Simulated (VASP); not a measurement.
# CoSi2 (Fm-3m) in VASP: single point with PBE

Aim: the single point of CoSi2 with PBE.

All numbers are computed with VASP 6.6.1; they aren't measurements. Logs are shortened: lines on timing, memory, paths and dates and some standing lists are left out, and cuts for length are marked.

### 1 The cell of the first run

The structure is cubic, space group Fm-3m (No. 225). Conventional cell: a = 5.360 Å, b = 5.360 Å, c = 5.360 Å, α = 90.00°, β = 90.00°, γ = 90.00°. Co (site symmetry m-3m) has 8 Si at 2.32 Å within 3.1 Å. Si (site symmetry -43m) has 4 Co at 2.32 Å and 6 Si at 2.68 Å within 3.1 Å.

### 2 Single point, PBE

The input, INCAR:

```
SYSTEM = CoSi2
  PREC = Accurate
  ENCUT = 520
  EDIFF = 1E-7
  ISMEAR = 0
  SIGMA = 0.1
  LREAL = .FALSE.
  LASPH = .TRUE.
  NELM = 100
  ALGO = Normal
  ISIF = 2
  LWAVE = .FALSE.
  LCHARG = .FALSE.
  GGA = PE
  NBANDS = 16
```

The input, KPOINTS:

```
Automatic mesh
0
G
  14 14 14
  0 0 0
```

The input, POSCAR:

```
CoSi2
1.0
    0.0000000000      2.6797904445      2.6797904445
    2.6797904445      0.0000000000      2.6797904445
    2.6797904445      2.6797904445      0.0000000000
Co Si
1 2
Direct
    0.0000000000      0.0000000000      0.0000000000
    0.7500000000      0.7500000000      0.7500000000
    0.2500000000      0.2500000000      0.2500000000
```

Potentials or basis: VASP PAW PBE potentials, release 64 (Co, Si).

Command:

```sh
cat potpaw_PBE.64/Co/POTCAR potpaw_PBE.64/Si/POTCAR > POTCAR
mpirun -np 1 vasp_std > vasp.out
```

OUTCAR:

```text
SYSTEM = CoSi2
   PREC = Accurate
   ENCUT = 520
   EDIFF = 1E-7
   ISMEAR = 0
   LREAL = .FALSE.
   LASPH = .TRUE.
   NELM = 100
   ISIF = 2
   GGA = PE

 ion  position               nearest neighbor table
   1  0.000  0.000  0.000-   2 2.32   2 2.32   2 2.32   2 2.32   3 2.32   3 2.32   3 2.32   3 2.32

   2  0.750  0.750  0.750-   1 2.32   1 2.32   1 2.32   1 2.32   3 2.68   3 2.68   3 2.68   3 2.68
                             3 2.68   3 2.68
   3  0.250  0.250  0.250-   1 2.32   1 2.32   1 2.32   1 2.32   2 2.68   2 2.68   2 2.68   2 2.68
                             2 2.68   2 2.68

  LATTYP: Found a face centered cubic cell.
 ALAT       =     5.3595808890

  Lattice vectors:

 A1 = (   0.0000000000,   2.6797904445,   2.6797904445)
 A2 = (   2.6797904445,   0.0000000000,   2.6797904445)
 A3 = (   2.6797904445,   2.6797904445,   0.0000000000)

Analysis of symmetry for initial positions (statically):
=====================================================================
 Subroutine PRICEL returns:
 Original cell was already a primitive cell.

 Routine SETGRP: Setting up the symmetry group for a
 face centered cubic supercell.

 Subroutine GETGRP returns: Found 48 space group operations
 (whereof 48 operations were pure point group operations)
 out of a pool of 48 trial point group operations.

The static configuration has the point symmetry O_h .

Analysis of symmetry for dynamics (positions and initial velocities):
=====================================================================
 Subroutine PRICEL returns:
 Original cell was already a primitive cell.

 Routine SETGRP: Setting up the symmetry group for a
 face centered cubic supercell.

 Subroutine GETGRP returns: Found 48 space group operations
 (whereof 48 operations were pure point group operations)
 out of a pool of 48 trial point group operations.

The dynamic configuration has the point symmetry O_h .

 Subroutine INISYM returns: Found 48 space group operations
 (whereof 48 operations are pure point group operations),
 and found     1 'primitive' translations

----------------------------------------------------------------------------------------

                                     Primitive cell

  volume of cell :      38.4886

  direct lattice vectors                    reciprocal lattice vectors
     0.000000000  2.679790445  2.679790445    -0.186581753  0.186581753  0.186581753
[... 89 lines left out ...]
   LREAL  =      F    real-space projection
   EDIFFG = 0.1E-05   stopping-criterion for IOM
   NSW    =      0    number of steps for IOM
   IBRION =     -1    ionic relax: 0-MD 1-quasi-New 2-CG
   NFREE  =      0    steps in history (QN), initial steepest desc. (CG)
   ISIF   =      2    stress and relaxation
   ISYM   =      2    0-nonsym 1-usesym 2-fastsym
   POTIM  = 0.5000    time-step for ionic-motion
   TEBEG  =    0.0;   TEEND  =   0.0 temperature during run
   PSTRESS=    0.0 pullay stress
   NELECT =      17.0000    total number of electrons
   NUPDOWN=      -1.0000    fix difference up-down
   EMIN   =  10.00;   EMAX   =-10.00  energy-range for DOS
   EFERMI =   0.00;   METHOD = LEGACY
   ISMEAR =     0;   SIGMA  =   0.10  broadening in eV -4-tet -1-fermi 0-gaus
   EFERMI_NEDOS =   21; number of points for ismear=-14 and -15
   IALGO  =     38    algorithm
   IMIX   =      4    mixing-type and parameters
     AMIX     =   0.40;   BMIX     =  1.00
     AMIX_MAG =   1.60;   BMIX_MAG =  1.00
  volume/ion in A,a.u.               =      12.83        86.58
  Fermi-wavevector in a.u.,A,eV,Ry     =   1.246753  2.356021 21.148790  1.554392
  Thomas-Fermi vector in A             =   2.380916
   LORBIT       =      0    0 simple, 1 ext, 2 COOP (PROOUT), +10 PAW based schemes
   GGA     = PE    functional components
   LHFCALC =     F    Hartree Fock is set to
   AEXX    =    0.0000 exact exchange contribution
   IVDW    =     0    specifies the selected vdW correction
   LEPSILON=     F    determine dielectric tensor
   LRPA    =     F    only Hartree local field effects (RPA)
 non-spin polarized calculation
 Gauss-broadening in eV      SIGMA  =   0.10
  energy-cutoff  :      520.00
  volume of cell :       38.49
 maximum number of plane-waves:      1056
   NGX = 15   NGY = 15   NGZ = 15

 number of electron      16.9999995 magnetization

 Free energy of the ion-electron system (eV)
  ---------------------------------------------------
  ext. energy  EPLUGINS =         0.00000000
  ---------------------------------------------------
  free energy    TOTEN  =       -19.29741666 eV

  energy without entropy =      -19.29225203  energy(sigma->0) =      -19.29483434

 E-fermi :  10.0775     XC(G=0): -11.7370

 val. band max:       10.0746356781   @ k =   0.4286   0.2143   0.0714
 cond. band min:      10.0952256143   @ k =   0.3571   0.0714   0.0000
 fundamental gap:      0.0205899362
 Fermi energy:        10.0775019332

 k-point     1 :       0.0000    0.0000    0.0000
  band No.  band energies     occupation
      1      -3.0431      2.00000
      2       5.9975      2.00000
      3       5.9975      2.00000
      4       5.9975      2.00000
      5       8.1655      2.00000
      6       8.1655      2.00000
[... 433 lines left out ...]
      3       6.1335      2.00000
      4       6.2089      2.00000
      5       7.3414      2.00000
      6       8.3417      2.00000
[... 8 lines left out ...]
     15      18.3891      0.00000
     16      18.6398      0.00000

 [... further k-points ...]

------------------------ aborting loop because EDIFF is reached ----------------------------------------

  FORCE on cell =-STRESS in cart. coord.  units (eV):
  Direction    XX          YY          ZZ          XY          YZ          ZX
  --------------------------------------------------------------------------------------
  -------------------------------------------------------------------------------------
  Total       -0.0272855     -0.0272855     -0.0272855      0.0000000      0.0000000      0.0000000
  in kB       -1.1358213     -1.1358213     -1.1358213      0.0000000      0.0000000      0.0000000
  external PRESSURE =      -1.1358213 kB  Pullay stress =       0.0000000 kB

 VOLUME and BASIS-vectors are now :
 -----------------------------------------------------------------------------
  energy-cutoff  :      520.00
  volume of cell :       38.49
      direct lattice vectors                 reciprocal lattice vectors
     0.000000000  2.679790445  2.679790445    -0.186581753  0.186581753  0.186581753
     2.679790445  0.000000000  2.679790445     0.186581753 -0.186581753  0.186581753
     2.679790445  2.679790445  0.000000000     0.186581753  0.186581753 -0.186581753

 POSITION                                       TOTAL-FORCE (eV/Angst)
 -----------------------------------------------------------------------------------
      0.00000      0.00000      0.00000        -0.000000     -0.000000     -0.000000
      4.01969      4.01969      4.01969        -0.000000     -0.000000      0.000000
      1.33990      1.33990      1.33990         0.000000      0.000000     -0.000000
 -----------------------------------------------------------------------------------
    total drift:                               -0.000000     -0.000000      0.000000

  FREE ENERGIE OF THE ION-ELECTRON SYSTEM (eV)
  ---------------------------------------------------
  free  energy   TOTEN  =       -19.2974166582 eV

  energy  without entropy=      -19.2922520273  energy(sigma->0) =      -19.29483434
```

Wall time 3.3 min (1 thread of AMD EPYC 7R43 (Zen 3), shared host); peak memory 0.16 GiB.

What came out:

```
Free energy            : -19.2974 eV
Pressure               : -0.1 GPa
Band gap on the k mesh : zero (an odd number of electrons rules out a gap without spin polarisation)
```

Caveat: the run has no spin polarisation. Spin polarisation is off, so any magnetic state and its effect on volume and gap are missing.
